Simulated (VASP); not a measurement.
# C (R-3m) in VASP: single point with PBE+D3(BJ)

Aim: the single point of C with PBE+D3(BJ).

Everything below comes from runs of VASP 6.6.1. Logs are shortened: lines on timing, memory, paths and dates and some standing lists are left out, and cuts for length are marked.

### 1 The cell of the first run

The structure is trigonal, space group R-3m (No. 166). The conventional cell has a = 2.465 Å, b = 2.465 Å, c = 9.967 Å, α = 90.00°, β = 90.00°, γ = 120.00°. Within 1.9 Å of C (site symmetry 3m) lie 3 C at 1.42 Å.

### 2 Single point, PBE+D3(BJ)

INCAR

```
SYSTEM = C
PREC = Accurate ; ENCUT = 600
EDIFF = 1E-6 ; ISMEAR = 0
SIGMA = 0.1 ; LREAL = .False.
LASPH = .True. ; NELM = 120
ALGO = Normal ; ISIF = 2
LWAVE = .False. ; LCHARG = .False.
GGA = PE ; IVDW = 12
NBANDS = 11 ; GGA_COMPAT = .False.
```

KPOINTS

```
regular mesh
0
Gamma
  9 9 9
  0 0 0
```

POSCAR

```
C
1.0
    1.2325346960      0.7116042385      3.3223172553
   -1.2325346960      0.7116042385      3.3223172553
    0.0000000000     -1.4232084770      3.3223172553
C
2
Direct
    0.1665469491      0.1665469491      0.1665469491
    0.8334530509      0.8334530509      0.8334530509
```

Potentials or basis: VASP PAW PBE potentials, release 64 (C).

On the command line:

```
$ cat potpaw_PBE.64/C/POTCAR > POTCAR
$ mpirun -np 1 vasp_std > vasp.out
```

OUTCAR:

```text
SYSTEM = C
   PREC = Accurate
   ENCUT = 600
   EDIFF = 1E-6
   ISMEAR = 0
   LREAL = .False.
   LASPH = .True.
   NELM = 120
   ISIF = 2
   GGA = PE
   IVDW = 12
 IVDW          = 12

 ion  position               nearest neighbor table
   1  0.167  0.167  0.167-   2 1.42   2 1.42   2 1.42
   2  0.833  0.833  0.833-   1 1.42   1 1.42   1 1.42

  LATTYP: Found a trigonal (rhomboedric) cell.
 ALAT       =     3.6143207265
 COS(alpha) =     0.7674186290

  Lattice vectors:

 A1 = (   1.2325346960,   0.7116042385,   3.3223172553)
 A2 = (  -1.2325346960,   0.7116042385,   3.3223172553)
 A3 = (   0.0000000000,  -1.4232084770,   3.3223172553)

Analysis of symmetry for initial positions (statically):
=====================================================================
 Subroutine PRICEL returns:
 Original cell was already a primitive cell.

 Routine SETGRP: Setting up the symmetry group for a
 trigonal (rhombohedral) supercell.

 Subroutine GETGRP returns: Found 12 space group operations
 (whereof 12 operations were pure point group operations)
 out of a pool of 12 trial point group operations.

The static configuration has the point symmetry D_3d.

Analysis of symmetry for dynamics (positions and initial velocities):
=====================================================================
 Subroutine PRICEL returns:
 Original cell was already a primitive cell.

 Routine SETGRP: Setting up the symmetry group for a
 trigonal (rhombohedral) supercell.

 Subroutine GETGRP returns: Found 12 space group operations
 (whereof 12 operations were pure point group operations)
 out of a pool of 12 trial point group operations.

The dynamic configuration has the point symmetry D_3d.

 Subroutine INISYM returns: Found 12 space group operations
 (whereof 12 operations are pure point group operations),
 and found     1 'primitive' translations

----------------------------------------------------------------------------------------

                                     Primitive cell

  volume of cell :      17.4836

  direct lattice vectors                    reciprocal lattice vectors
     1.232534696  0.711604238  3.322317255     0.405668093  0.234212583  0.100331578
    -1.232534696  0.711604238  3.322317255    -0.405668093  0.234212583  0.100331578
     0.000000000 -1.423208477  3.322317255     0.000000000 -0.468425166  0.100331578

  length of vectors
     3.614320726  3.614320726  3.614320726     0.479049644  0.479049644  0.479049644

  position of ions in fractional coordinates (direct lattice)
     0.166546949  0.166546949  0.166546949
     0.833453051  0.833453051  0.833453051

  ion indices of the primitive-cell ions
   primitive index   ion index
                 1           1
                 2           2

----------------------------------------------------------------------------------------

 KPOINTS: regular mesh

Automatic generation of k-mesh.
 Grid dimensions read from file:
 generate k-points for:    9    9    9

 Generating k-lattice:

  Cartesian coordinates                     Fractional coordinates (reciprocal lattice)
     0.045074233  0.026023620  0.011147953     0.111111111  0.000000000  0.000000000
    -0.045074233  0.026023620  0.011147953     0.000000000  0.111111111  0.000000000
     0.000000000 -0.052047241  0.011147953     0.000000000  0.000000000  0.111111111

  Length of vectors
     0.053227738  0.053227738  0.053227738

  Shift w.r.t. Gamma in fractional coordinates (k-lattice)
     0.000000000  0.000000000  0.000000000

 Subroutine IBZKPT returns following result:
 ===========================================

 Found     85 irreducible k-points:

 Following reciprocal coordinates:
            Coordinates               Weight
  0.000000  0.000000  0.000000      1.000000
  0.111111 -0.000000 -0.000000      6.000000
  0.222222 -0.000000  0.000000      6.000000
  0.333333 -0.000000 -0.000000      6.000000
  0.444444 -0.000000  0.000000      6.000000
  0.111111  0.111111 -0.000000      6.000000
[... 16 lines left out ...]
 -0.333333  0.333333  0.000000      6.000000
  0.444444  0.444444  0.000000      6.000000
 [... further k-points ...]
   k-points           NKPTS =     85   k-points in BZ     NKDIM =     85   number of bands    NBANDS=     11
   number of dos      NEDOS =    301   number of ions     NIONS =      2
   total plane-waves  NPLWV =  27000
   dimension x,y,z NGX =    30 NGY =   30 NGZ =   30
   dimension x,y,z NGXF=    60 NGYF=   60 NGZF=   60
   ions per type =               2
   NGX,Y,Z   is equivalent  to a cutoff of  13.80, 13.80, 13.80 a.u.
   NGXF,Y,Z  is equivalent  to a cutoff of  27.60, 27.60, 27.60 a.u.
 SYSTEM =  C
   PREC   = accura    normal or accurate (medium, high low for compatibility)
   ISTART =      0    job   : 0-new  1-cont  2-samecut
   ICHARG =      2    charge: 1-file 2-atom 10-const
   ISPIN  =      1    spin polarized calculation?
   LNONCOLLINEAR =      F non collinear calculations
   LSORBIT =      F    spin-orbit coupling
   LASPH  =      T    aspherical Exc in radial PAW
   ENCUT  =  600.0 eV  44.10 Ry    6.64 a.u.   7.22  7.22  7.22*2*pi/ulx,y,z
   NELM   =    120;   NELMIN=  2; NELMDL= -5     # of ELM steps
   EDIFF  = 0.1E-05   stopping-criterion for ELM
   LREAL  =      F    real-space projection
   EDIFFG = 0.1E-04   stopping-criterion for IOM
   NSW    =      0    number of steps for IOM
   IBRION =     -1    ionic relax: 0-MD 1-quasi-New 2-CG
   NFREE  =      0    steps in history (QN), initial steepest desc. (CG)
   ISIF   =      2    stress and relaxation
   ISYM   =      2    0-nonsym 1-usesym 2-fastsym
   POTIM  = 0.5000    time-step for ionic-motion
   TEBEG  =    0.0;   TEEND  =   0.0 temperature during run
   PSTRESS=    0.0 pullay stress
   NELECT =       8.0000    total number of electrons
   NUPDOWN=      -1.0000    fix difference up-down
   EMIN   =  10.00;   EMAX   =-10.00  energy-range for DOS
   EFERMI =   0.00;   METHOD = LEGACY
   ISMEAR =     0;   SIGMA  =   0.10  broadening in eV -4-tet -1-fermi 0-gaus
   EFERMI_NEDOS =   21; number of points for ismear=-14 and -15
   IALGO  =     38    algorithm
   IMIX   =      4    mixing-type and parameters
     AMIX     =   0.40;   BMIX     =  1.00
     AMIX_MAG =   1.60;   BMIX_MAG =  1.00
  volume/ion in A,a.u.               =       8.74        58.99
  Fermi-wavevector in a.u.,A,eV,Ry     =   1.261522  2.383931 21.652824  1.591438
  Thomas-Fermi vector in A             =   2.394977
   LORBIT       =      0    0 simple, 1 ext, 2 COOP (PROOUT), +10 PAW based schemes
   GGA     = PE    functional components
   LHFCALC =     F    Hartree Fock is set to
   AEXX    =    0.0000 exact exchange contribution
   IVDW    =    12    specifies the selected vdW correction
   LEPSILON=     F    determine dielectric tensor
   LRPA    =     F    only Hartree local field effects (RPA)
 non-spin polarized calculation
 Gauss-broadening in eV      SIGMA  =   0.10
  energy-cutoff  :      600.00
  volume of cell :       17.48
 maximum number of plane-waves:       599
 NGX is ok and might be reduce to    30

 number of electron       8.0000000 magnetization

 Free energy of the ion-electron system (eV)
  ---------------------------------------------------
  ext. energy  EPLUGINS =         0.00000000
  ---------------------------------------------------
  free energy    TOTEN  =       -18.41917151 eV

  energy without entropy =      -18.41917150  energy(sigma->0) =      -18.41917150

 E-fermi :   4.7654     XC(G=0): -10.3922

 val. band max:        4.4179944826   @ k =  -0.3333   0.3333   0.0000
 cond. band min:       5.1114598168   @ k =  -0.3333   0.3333   0.0000
 fundamental gap:      0.6934653342
 Fermi energy:         4.7654408384

 k-point     1 :       0.0000    0.0000    0.0000
  band No.  band energies     occupation
      1     -14.9012      2.00000
      2      -1.7273      2.00000
      3       1.7636      2.00000
      4       1.7636      2.00000
      5       9.1321      0.00000
      6      13.1363      0.00000
      7      13.1363      0.00000
      8      16.1062      0.00000
      9      17.4159      0.00000
     10      27.5117      0.00000
     11      30.7924      0.00000

 k-point     2 :       0.1111   -0.0000   -0.0000
  band No.  band energies     occupation
      1     -14.6027      2.00000
      2      -1.4288      2.00000
      3       0.6477      2.00000
      4       1.1952      2.00000
      5       9.5556      0.00000
      6      13.2426      0.00000
      7      14.3372      0.00000
      8      15.1096      0.00000
      9      17.9660      0.00000
     10      28.1680      0.00000
     11      28.6135      0.00000

 k-point     3 :       0.2222   -0.0000    0.0000
  band No.  band energies     occupation
      1     -13.7140      2.00000
      2      -1.9089      2.00000
      3      -0.5443      2.00000
      4       0.0481      2.00000
      5      10.8008      0.00000
      6      12.6473      0.00000
      7      13.1252      0.00000
      8      17.3117      0.00000
      9      19.5390      0.00000
     10      24.9686      0.00000
     11      27.4756      0.00000
[... 267 lines left out ...]
 k-point    23 :      -0.3333    0.3333    0.0000
  band No.  band energies     occupation
      1      -7.8644      2.00000
      2      -7.7599      2.00000
      3      -5.7735      2.00000
      4       4.4180      2.00000
      5       5.1115      0.00000
      6      15.4567      0.00000
      7      17.1697      0.00000
      8      19.6096      0.00000
      9      20.0325      0.00000
     10      23.1758      0.00000
     11      25.5292      0.00000

 k-point    24 :       0.4444    0.4444    0.0000
  band No.  band energies     occupation
      1     -10.2137      2.00000
      2      -7.5282      2.00000
      3      -1.5850      2.00000
      4       1.6995      2.00000
      5       6.5703      0.00000
      6      12.0005      0.00000
      7      17.3192      0.00000
      8      20.5883      0.00000
      9      24.1677      0.00000
     10      24.2001      0.00000
     11      28.4999      0.00000

 [... further k-points ...]

------------------------ aborting loop because EDIFF is reached ----------------------------------------

 Edisp (eV)   -0.31634

 E8    (eV) :    -0.0898

  FORCE on cell =-STRESS in cart. coord.  units (eV):
  Direction    XX          YY          ZZ          XY          YZ          ZX
  --------------------------------------------------------------------------------------
  -------------------------------------------------------------------------------------
  Total       0.02950     0.02950    -0.03181     0.00000     0.00000    -0.00000
  in kB       2.70291     2.70291    -2.91544     0.00000     0.00000    -0.00000
  external pressure =        0.83 kB  Pullay stress =        0.00 kB

 VOLUME and BASIS-vectors are now :
 -----------------------------------------------------------------------------
  energy-cutoff  :      600.00
  volume of cell :       17.48
      direct lattice vectors                 reciprocal lattice vectors
     1.232534696  0.711604238  3.322317255     0.405668093  0.234212583  0.100331578
    -1.232534696  0.711604238  3.322317255    -0.405668093  0.234212583  0.100331578
     0.000000000 -1.423208477  3.322317255     0.000000000 -0.468425166  0.100331578

 POSITION                                       TOTAL-FORCE (eV/Angst)
 -----------------------------------------------------------------------------------
      0.00000      0.00000      1.65997         0.000000      0.000000     -0.003161
      0.00000      0.00000      8.30699         0.000000      0.000000      0.003161
 -----------------------------------------------------------------------------------
    total drift:                                0.000000      0.000000     -0.000000

  FREE ENERGIE OF THE ION-ELECTRON SYSTEM (eV)
  ---------------------------------------------------
  free  energy   TOTEN  =       -18.7355117234 eV

  energy  without entropy=      -18.7355117137  energy(sigma->0) =      -18.73551172
```

Run time: 21 s. Hardware: 1 thread of AMD EPYC 7R13 (Zen 3), shared host; peak memory 0.15 GiB.

What came out:

```
Free energy                : -18.7355 eV
Pressure                   : 0.1 GPa
Largest force              : 0.003 eV/Å
Dispersion energy per atom : -0.158 eV
```

Forces in eV/Å, atoms in the order of the input:
```
C    0.000  0.000 -0.003
C    0.000  0.000  0.003
```

Stress tensor (GPa, compression positive):
```
 0.27  0.00  0.00
 0.00  0.27  0.00
 0.00  0.00 -0.29
```
